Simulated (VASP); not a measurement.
A run of VASP 6.6.1 is set up as follows.

POSCAR

```
Al30GaO48
1.0
    4.8078835200      2.7758328500      8.7484141900
   -4.8078835200      2.7758328500      8.7484141900
    0.0000000000     -5.5516656900      8.7484141900
Ga Al O
1 30 48
Direct
    0.4176248000      0.4179737500      0.4180309800
    0.0726830600      0.0730458700      0.0730793000
    0.1768794800      0.1772263100      0.1772633900
    0.3238565900      0.3263101800      0.8243580300
    0.4237425700      0.4275076900      0.9330034800
    0.0723578400      0.0789254800      0.5748229700
    0.1838773600      0.1854950000      0.6560769000
    0.3259588600      0.8243241600      0.3242470500
    0.4271565700      0.9329561600      0.4241366600
    0.0785713500      0.5747854900      0.0727421700
    0.1851561000      0.6560155200      0.1842802300
    0.3200475400      0.8266521500      0.8268931700
    0.4241430100      0.9276074300      0.9267010600
    0.0715649600      0.5763106800      0.5776974300
    0.1770204100      0.6774733000      0.6748477600
    0.8239768100      0.3242083000      0.3263461600
    0.9326094900      0.4240955500      0.4275455800
    0.5744392000      0.0727015200      0.0789602300
    0.6556581700      0.1842509000      0.1855548900
    0.8264943300      0.3204044400      0.8266953200
    0.9263113900      0.4244939600      0.9276458800
    0.5773003100      0.0719118600      0.5763658500
    0.6744603800      0.1773782900      0.6775040800
    0.8262963200      0.8268546100      0.3204416400
    0.9272546100      0.9266577100      0.4245322100
    0.5759575200      0.5776514200      0.0719679000
    0.6771216100      0.6748068600      0.1774099200
    0.8246195900      0.8249669300      0.8250078500
    0.9264873800      0.9268383000      0.9268778600
    0.5744720900      0.5748217100      0.5748621200
    0.6759434000      0.6762958300      0.6763440600
    0.2226002500      0.0281959700      0.3751385900
    0.4871132500      0.1106400600      0.2724637000
    0.0278536900      0.3750983500      0.2229850400
    0.3747496700      0.2229489900      0.0282379500
    0.1102918500      0.2724303900      0.4875060400
    0.2720731200      0.4874593400      0.1106844200
    0.2220277600      0.0300886400      0.8739068000
    0.4742240700      0.1235618300      0.7845715300
    0.0278725300      0.3755102700      0.7237838200
    0.3823012200      0.2085089100      0.5453421900
    0.1253103500      0.2781517300      0.9728724100
    0.2726522400      0.4748901800      0.6312586700
    0.2081608500      0.5452719700      0.3827020000
    0.4745485100      0.6312116500      0.2730404700
    0.0297312200      0.8738622700      0.2224256100
    0.3751583000      0.7237366400      0.0282712400
    0.1232164300      0.7845308900      0.4746113200
    0.2777936700      0.9728443100      0.1256958100
    0.2195738800      0.5301056600      0.8725717900
    0.4719088300      0.6273347900      0.7774753100
    0.0278121600      0.8764477400      0.7214785700
    0.3763018900      0.7225486100      0.5282882700
    0.1222405700      0.7848584000      0.9680142000
    0.2794824100      0.9699975700      0.6260625500
    0.7233829700      0.0282306300      0.3755566900
    0.9724847100      0.1256641800      0.2781794500
    0.5449376100      0.3826538000      0.2085707000
    0.8735056500      0.2223830800      0.0301349600
    0.6308743500      0.2730075500      0.4749350800
    0.7841889300      0.4745739000      0.1236004400
    0.7210920700      0.0281592100      0.8764839800
    0.9676244400      0.1225932000      0.7849003500
    0.5278925400      0.3766540600      0.7225878400
    0.8721861200      0.2199286600      0.5301459800
    0.6256679300      0.2798352100      0.9700465200
    0.7770784900      0.4722627200      0.6273744700
    0.7221997300      0.5282449000      0.3766906400
    0.9696474100      0.6260188400      0.2798765500
    0.5297533400      0.8725341600      0.2199630200
    0.8760991400      0.7214387600      0.0281973800
    0.6269800400      0.7774344200      0.4723022900
    0.7845099300      0.9679740400      0.1226289500
    0.7237606300      0.5303797200      0.8734555100
    0.9688382900      0.6266820600      0.7800159200
    0.5300255900      0.8734053700      0.7241593200
    0.8730500600      0.7241148500      0.5304282600
    0.6263316700      0.7799809500      0.9692272600
    0.7796272600      0.9691881400      0.6267168300
```

INCAR.step1

```
ALGO = Normal ; EDIFF = 1E-5
ENCUT = 580 ; GGA = PE
GGA_COMPAT = F ; ISMEAR = -1
LASPH = T ; LCHARG = F
LREAL = Auto ; LWAVE = T
NBANDS = 240 ; NELECT = 394.0
NELM = 120 ; PREC = Accurate
SIGMA = 0.01
```

Contents of INCAR.step2:

```
ALGO = Normal ; EDIFF = 1E-6
ENCUT = 580 ; GGA_COMPAT = F
ISIF = 2 ; ISMEAR = -1
ISTART = 1 ; LASPH = T
LCHARG = F ; LMIXTAU = T
LREAL = Auto ; LWAVE = F
METAGGA = R2SCAN ; NBANDS = 240
NELECT = 394.0 ; NELM = 120
PREC = Accurate ; SIGMA = 0.01
```

KPOINTS

```
k-points
0
Gamma
  1 1 1
```

Potentials or basis: VASP PAW PBE potentials, release 64 (Ga_d, Al, O).

Launch:

```bash
$ cat potpaw_PBE.64/Ga_d/POTCAR potpaw_PBE.64/Al/POTCAR potpaw_PBE.64/O/POTCAR > POTCAR
$ cp INCAR.step1 INCAR
$ mpirun -np 1 vasp_gam > vasp.out
$ cp INCAR.step2 INCAR
$ mpirun -np 1 vasp_gam > vasp.out
```

(1) Estimate the largest force.

Answers

(1) 0.283 eV/Å.

Caveat: the k points lie up to 0.79 Å⁻¹ apart; the cell carries a net charge on a neutralising background, which shifts energy and pressure; the PAW data sets were made with another functional, which shifts forces and pressure a little.

Cost: a run of the r2SCAN single point behind this (79 atoms in its input) took 23 min of wall time on one MPI rank of AMD EPYC (Zen 5). The host was shared, so the time is rough.
